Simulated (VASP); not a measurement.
A run of VASP 6.6.1 is set up as follows.

Contents of INCAR:

```
PREC = Accurate
ENCUT = 600
EDIFF = 1E-6
ISMEAR = 0
SIGMA = 0.02
LREAL = F
LASPH = T
NELM = 120
ALGO = Normal
ISIF = 2
LWAVE = F
LCHARG = F
GGA = CA
NBANDS = 11
GGA_COMPAT = F
```

KPOINTS

```
regular mesh
0
Gamma
  10 10 10
```

The input POSCAR:

```
MgO
1.0
    0.0000000000      2.1245000000      2.1245000000
    2.1245000000      0.0000000000      2.1245000000
    2.1245000000      2.1245000000      0.0000000000
Mg O
1 1
Direct
    0.0000000000      0.0000000000      0.0000000000
    0.5000000000      0.5000000000      0.5000000000
```

Potentials or basis: VASP PAW LDA potentials, release 64 (Mg, O).

Launch:

```bash
$ cat potpaw_LDA.64/Mg/POTCAR potpaw_LDA.64/O/POTCAR > POTCAR
$ mpirun -np 1 vasp_std > vasp.out
```

(1) Estimate the pressure.

(2) Predict the band gap on the k mesh.

## Answers

(1) -11.6 GPa.

(2) 4.41 eV.

Caveat: the cell stands under tension.

The LDA single point behind this (2 atoms in its input) took 7.6 s on one MPI rank of Intel Xeon 8481C. The host was shared, so the time is rough.
